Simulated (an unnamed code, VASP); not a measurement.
One calculation of AgCl, two programs

File INCAR:

```
ALGO = Normal
EDIFF = 1E-8
ENCUT = 520
GGA = PS
ISIF = 2
ISMEAR = -1
LASPH = T
LCHARG = F
LEFG = T
LREAL = F
LWAVE = F
NBANDS = 16
NELM = 80
PREC = Accurate
SIGMA = 0.01
```

File KPOINTS:

```
k-points
0
Gamma
  9 9 9
```

POSCAR

```
AgCl
1.0
    3.4109255069      0.0000000000      0.0000000000
    0.0000000000      3.4109255069      0.0000000000
    0.0000000000      0.0000000000      3.4109255069
Ag Cl
1 1
Direct
    0.0000000000      0.0000000000      0.0000000000
    0.5000000000      0.5000000000      0.5000000000
```

Input for the unnamed code:

```yaml
crystal:
  lattice:
    - [3.4109255069, 0.0, 0.0]
    - [0.0, 3.4109255069, 0.0]
    - [0.0, 0.0, 3.4109255069]
  atoms:
    - { symbol: Ag, position: [0.0, 0.0, 0.0] }
    - { symbol: Cl, position: [0.5, 0.5, 0.5] }
kpoints:
  mp_grid: { grid: [9, 9, 9] }
scf:
  occupations: { method: fermi_dirac, width: 0.01 }
hamiltonian:
  xc: pbesol
  pseudopotentials: { kind: paw }
output:
  forces: true
  stress: true
  eigenvalues: true
  efg: { contact_densities: true }
  write_density: true
  write_potential: true
  elf: true
  volumetric_format: npy
```

Change from the starting cell: volume scaled by 0.98, PAW files.

Alike in both runs: task electric field gradients; functional PBEsol; k mesh 9 × 9 × 9; occupations fermi-dirac, width 0.01 eV; no spin polarisation.

|  | VASP | unnamed code |
| --- | --- | --- |
| version | VASP 6.6.1 | unnamed code |
| potentials or method | VASP PAW PBE potentials, release 64 (Ag, Cl) | PAW with the unnamed code's default frozen-core files, scalar-relativistic |
| plane-wave cutoff (eV) | 520 | 420 |
| valence electrons in the cell | 18 | 26 |

The unnamed code gave:

```
gap on the k mesh at the Fermi level (eV) : 0.45
pressure (GPa)                            : -3.8
```

**Question.** Estimate VASP's values.

**Answer.** gap on the k mesh at the Fermi level (eV): 0.45; pressure (GPa): -3.9.

VASP's potentials were made for PBE, not for PBEsol. The functional is the same, so the differences come from potentials, cutoffs and numerics. VASP's potentials hold 18 valence electrons a cell and the unnamed code's 26, so a difference there can come from the potentials and not from the codes.

How long it took:

- unnamed code: 2.9 s of wall time on 1 thread of an Arm Neoverse V2, started by `dft run input.yaml --threads 1 --pin off --max-ram 3072MiB --backend cpu --events-out ev --progress --plain --runs-dir out`.

Each time is that of a single run on a host shared with other jobs, which can slow it. A time includes anything else that the run computed. The unnamed code was a development build. These times show the scale of the cost.
